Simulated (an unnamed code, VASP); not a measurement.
**Al3GaN4 in VASP and in the unnamed code**

Contents of INCAR:

```
SYSTEM = Al3GaN4
  PREC = Accurate
  ENCUT = 600
  EDIFF = 1E-6
  ISMEAR = 0
  SIGMA = 0.02
  LREAL = .False.
  LASPH = .True.
  NELM = 100
  ALGO = Normal
  ISIF = 3
  LWAVE = .False.
  LCHARG = .False.
  GGA = PE
  IBRION = 2
  NSW = 100
  EDIFFG = -0.01
```

The input KPOINTS:

```
regular mesh
0
Gamma
  8 8 4
  0 0 0
```

Contents of POSCAR:

```
Al3GaN4
1.0
    3.1423586156      0.0000000000      0.0000000000
    0.0000000000      3.1423586156      0.0000000000
    0.0000000000      0.0000000000      8.8577012753
Al Ga N
3 1 4
Direct
    0.5000000000      0.5000000000      0.2541485738
    0.0000000000      0.0000000000      0.5000000000
    0.5000000000      0.5000000000      0.7458514262
    0.0000000000      0.0000000000      0.0000000000
    0.5000000000      0.0000000000      0.1327607983
    0.0000000000      0.5000000000      0.3769685152
    0.5000000000      0.0000000000      0.6230314848
    0.0000000000      0.5000000000      0.8672392017
```

Input for the unnamed code:

```yaml
crystal:
  lattice:
    - [3.1423586156, 0.0, 0.0]
    - [0.0, 3.1423586156, 0.0]
    - [0.0, 0.0, 8.8577012753]
  atoms:
    - { symbol: Al, position: [0.5, 0.5, 0.2541485738] }
    - { symbol: Al, position: [0.0, 0.0, 0.5] }
    - { symbol: Al, position: [0.5, 0.5, 0.7458514262] }
    - { symbol: Ga, position: [0.0, 0.0, 0.0] }
    - { symbol: "N", position: [0.5, 0.0, 0.1327607983] }
    - { symbol: "N", position: [0.0, 0.5, 0.3769685152] }
    - { symbol: "N", position: [0.5, 0.0, 0.6230314848] }
    - { symbol: "N", position: [0.0, 0.5, 0.8672392017] }
basis:
  ecutwfc: 420
kpoints:
  mp_grid: { grid: [8, 8, 4] }
hamiltonian:
  xc: pbe
scf:
  occupations: { method: gaussian, width: 0.02 }
output:
  forces: true
  stress: true
  eigenvalues: true
relax:
  adjacent_minimum: "off"
  f_tol: 0.01
  max_steps: 80
  cell: { stress_tol: 0.05 }
```

Alike in both runs: task relaxation of cell and atoms; functional PBE; k mesh 8 × 8 × 4; occupations gaussian, width 0.02 eV; no spin polarisation.

```csv
,VASP,unnamed code
version,VASP 6.6.1,unnamed code
potentials or method,"VASP PAW PBE potentials, release 64 (Al, Ga_d, N), cutoff 600 eV","scalar-relativistic, plane waves, PAW"
valence electrons in the cell,42,42
```

```tsv
	VASP	unnamed code	unnamed code less VASP
gap on the k mesh at the Fermi level, each at its own relaxed structure (eV)	3.23	3.21	-0.021
relaxed volume (Å³/atom)	10.91	10.93	+0.019
relaxed cell length with the largest relative difference (Å)	8.855	8.860	+0.0055
```

Time and hardware:

|  | VASP | unnamed code |
| --- | --- | --- |
| wall time | not given | 35 s |
| run on | 1 core | 1 thread |
| processor | Intel Xeon 6975P-C | Intel Xeon at 2.7 GHz |
| launch command | `mpirun -np 1 vasp_std > vasp.out` | `dft run input.yaml --threads 1 --pin off --max-ram 2560MiB --backend cpu --events-out ev --progress --plain --runs-dir out` |

Each time is that of a single run on a shared host, so it is rough. The unnamed code's time covers its whole relaxation, of 3 steps. The unnamed code was a development build. These times show the scale of the cost.
